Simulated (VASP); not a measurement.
Input of a VASP 6.6.1 run:

File INCAR:

```
PREC = Accurate
ENCUT = 500
EDIFF = 1E-6
ISMEAR = 0
SIGMA = 0.1
LREAL = F
LASPH = T
NELM = 120
ALGO = Normal
ISIF = 2
LWAVE = F
LCHARG = T
GGA = PE
LELF = T
LVHAR = T
NBANDS = 19
GGA_COMPAT = F
```

KPOINTS

```
Automatic mesh
0
Gamma
  6 6 6
```

Contents of POSCAR:

```
NbB3
1.0
    3.5456298532      0.0000000000      0.0000000000
    0.0000000000      3.5456298532      0.0000000000
    0.0000000000      0.0000000000      3.5456298532
Nb B
1 3
Direct
    0.0000000000      0.0000000000      0.0000000000
    0.5000000000      0.0000000000      0.0000000000
    0.0000000000      0.5000000000      0.0000000000
    0.0000000000      0.0000000000      0.5000000000
```

Potentials or basis: VASP PAW PBE potentials, release 64 (Nb_sv, B).

Command:

```sh
$ cat potpaw_PBE.64/Nb_sv/POTCAR potpaw_PBE.64/B/POTCAR > POTCAR
$ mpirun -np 1 vasp_std > vasp.out
```

Q: What does it give for the pressure?

A: 94.7 GPa.

Q: Predict the band gap on the k mesh.

A: Zero (bands 11 and 12 overlap by 3.68 eV).

Caveat: the cell stands under pressure.

The PBE single point behind this (4 atoms in its input) took 22 s on one MPI rank of Intel Xeon (Emerald Rapids). The host was shared with other jobs, which can slow a run.
